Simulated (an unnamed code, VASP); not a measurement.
# One calculation of In2PN, two programs

File POSCAR:

```
In2PN
1.0
    3.9629764252      0.0000000000      0.0000000000
    0.0000000000      3.9629764252      0.0000000000
    0.0000000000      0.0000000000      5.4270904366
N In P
1 2 1
Direct
    0.0000000000      0.0000000000      0.0000000000
    0.0000000000      0.5000000000      0.7920055686
    0.5000000000      0.0000000000      0.2079944314
    0.5000000000      0.5000000000      0.5000000000
```

File INCAR.step1:

```
ALGO = Normal ; EDIFF = 1E-5
ENCUT = 520 ; GGA = PE
ISIF = 2 ; ISMEAR = -1
LASPH = True ; LCHARG = False
LREAL = False ; LWAVE = True
NBANDS = 26 ; NELM = 100
PREC = Accurate ; SIGMA = 0.02
```

Contents of INCAR.step2:

```
ALGO = Normal ; EDIFF = 1E-7
ENCUT = 520 ; GGA = PE
HFSCREEN = 0.2079 ; ISIF = 2
ISMEAR = -1 ; ISTART = 1
LASPH = True ; LCHARG = False
LHFCALC = True ; LREAL = False
LWAVE = False ; NBANDS = 26
NELM = 100 ; PREC = Accurate
PRECFOCK = Normal ; SIGMA = 0.02
```

KPOINTS

```
k-points
0
Gamma
  4 4 4
```

Input for the unnamed code:

```yaml
crystal:
  lattice:
    - [3.9629764252, 0.0, 0.0]
    - [0.0, 3.9629764252, 0.0]
    - [0.0, 0.0, 5.4270904366]
  atoms:
    - { symbol: "N", position: [0.0, 0.0, 0.0] }
    - { symbol: In, position: [0.0, 0.5, 0.7920055686] }
    - { symbol: P, position: [0.5, 0.5, 0.5] }
    - { symbol: In, position: [0.5, 0.0, 0.2079944314] }
kpoints:
  mp_grid: { grid: [4, 4, 4] }
  band_path:
    path:
      - [0.0, 0.0, 0.0]
      - [0.0, 0.5, 0.0]
      - [0.5, 0.5, 0.0]
      - [0.0, 0.0, 0.5]
      - [0.0, 0.5, 0.5]
      - [0.5, 0.5, 0.5]
      - [0.0, 0.0, -0.0625]
    npoints: 1
hamiltonian:
  xc: hse06
scf:
  occupations: { method: fermi_dirac, width: 0.02 }
  n_extra_bands: 5
output:
  forces: true
  stress: true
  eigenvalues: true
```

Change from the starting cell: biaxial_xy strain +2.6%.

Alike in both runs: task single point; functional HSE06; k mesh 4 × 4 × 4; occupations fermi-dirac, width 0.02 eV; no spin polarisation.

```csv
,VASP,unnamed code
version,VASP 6.6.1,unnamed code
potentials or method,"VASP PAW PBE potentials, release 64 (N, In_d, P)","plane waves, PAW"
plane-wave cutoff (eV),520,420
valence electrons in the cell,36,36
```

VASP gave:

```
pressure (GPa)                     : -4.8
rms of the force components (eV/Å) : 0.000
```

Task: Estimate the unnamed code's values.

Result: Pressure (GPa): -4.8; rms of the force components (eV/Å): 0.014.

The unnamed code's warnings: filled band counts differ across k points, stress exchange threshold loose, stress scf threshold loose.

The k mesh is coarse, so the values compare programs but aren't converged.

How long it took:

- unnamed code: 94 s of wall time on 4 threads (processor not recorded), started by `dft run input.yaml --threads 4 --pin off --max-ram 3686MiB --backend cpu --events-out ev --progress --plain --runs-dir out`.

Each time is that of a single run on a shared host, so it is rough. A run may also have computed things that aren't shown. The unnamed code was a development build. These times show the scale of the cost.
